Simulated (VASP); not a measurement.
Set up this calculation in VASP 6.6.1, as the native input.

```yaml
Task: single point
Functional: PBE
Dispersion: D3(BJ)
Potentials_or_basis: VASP PAW PBE potentials, release 64 (P, N)
Cutoff: 600 eV
k_mesh: 6 × 6 × 6
Occupations: gaussian, width 0.1 eV
Spin: collinear spin, ferromagnetic start
Starting_moments: "[0.0, 1.0] μB"
Dipole_correction: no
Further_INCAR_settings: ALGO = Normal; EDIFF = 1e-06; NBANDS = 16
```

The structure of PN lies in POSCAR:

```
PN
1.0
    2.6414599565      0.0000000000      0.0000000000
    0.0000000000      2.6414599565      0.0000000000
    0.0000000000      0.0000000000      2.6414599565
P N
1 1
Direct
    0.0000000000      0.0000000000      0.0000000000
    0.5000000000      0.5000000000      0.5000000000
```

The cell was generated, and may not be a known phase.

These files were run (other wordings do the same):

INCAR

```
SYSTEM = PN
PREC = Accurate
ENCUT = 600
EDIFF = 1E-6
ISMEAR = 0
SIGMA = 0.1
LREAL = .FALSE.
LASPH = .TRUE.
NELM = 200
ALGO = Normal
ISIF = 2
LWAVE = .FALSE.
LCHARG = .FALSE.
ISPIN = 2
MAGMOM = 0 1
LORBIT = 11
GGA = PE
IVDW = 12
NBANDS = 16
GGA_COMPAT = .FALSE.
```

KPOINTS

```
regular mesh
0
G
  6 6 6
  0 0 0
```

Potentials or basis: VASP PAW PBE potentials, release 64 (P, N).

The run is started by

```console
$ cat potpaw_PBE.64/P/POTCAR potpaw_PBE.64/N/POTCAR > POTCAR
$ mpirun -np 1 vasp_std > vasp.out
```

Results of the run:

```
Pressure                                              : -0.4 GPa
Band gap on the k mesh                                : zero (filled and empty bands overlap)
Net moment                                            : 0.00 μB per cell
Valence electrons inside the program's atomic spheres : P 2.21; N 3.53
Dispersion energy per atom                            : -0.358 eV
```

Caveat: the k points lie up to 0.40 Å⁻¹ apart, too coarse for converged energies and pressures of a metal.

Wall time 7.8 s on 1 thread of Intel Xeon 8259CL, with other jobs on the host, peak memory 0.15 GiB.
